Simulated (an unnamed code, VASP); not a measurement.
**Ge: VASP beside the unnamed code**

```xyz
9
Lattice="6.4823 0.0000 0.0000 -3.2411 5.6138 0.0000 0.0000 0.0000 5.0693" Properties=species:S:1:pos:R:3 pbc="T T T"
Ge   -1.2704    6.0254    3.7460
Ge   -1.3418    1.5009    2.0562
Ge    2.6122    3.7014    0.3665
Ge   -2.6122    3.7014    3.0130
Ge    1.2704    6.0254    4.7028
Ge    1.3418    1.5009    1.3233
Ge   -1.1010    4.3782    0.8449
Ge    0.0000    2.4712    4.2244
Ge    1.1010    4.3782    2.5346
```

Alike in both runs: functional PBE; k mesh 3 × 3 × 4; occupations gaussian, width 0.1 eV; no spin polarisation.

The unnamed code relaxed the structure, and its values are those at the end. VASP's run is a single point on that final structure, the one shown.

|  | VASP | unnamed code |
| --- | --- | --- |
| version | VASP 6.6.1 | unnamed code |
| potentials or method | VASP PAW PBE potentials, release 64 (Ge_d) | scalar-relativistic, plane waves, PAW |
| plane-wave cutoff (eV) | 520 | 420 |
| valence electrons in the cell | 126 | 126 |

|  | VASP | unnamed code | unnamed code less VASP |
| --- | --- | --- | --- |
| gap on the k mesh at the Fermi level (eV) | none | none | - |
| pressure (GPa) | 0.4 | 0.3 | -0.08 |
| rms of the force components (eV/Å) | 0.020 | 0.019 | -0.0009 |

A gap of «none» marks a metal or a gap that the smearing closes.

The k mesh is coarse, so the values compare programs but aren't converged.

Run times:

- unnamed code: 82 s of wall time on 1 thread of an AMD EPYC 9R45 (Zen 5), started by `dft run input.yaml --threads 1 --pin off --max-ram 2560MiB --backend cpu --events-out ev --progress --plain --runs-dir out`.

Each run was timed once on a shared host, so it is rough. The unnamed code's time covers its whole relaxation, of 16 steps. The unnamed code was a development build. These times show the scale of the cost.
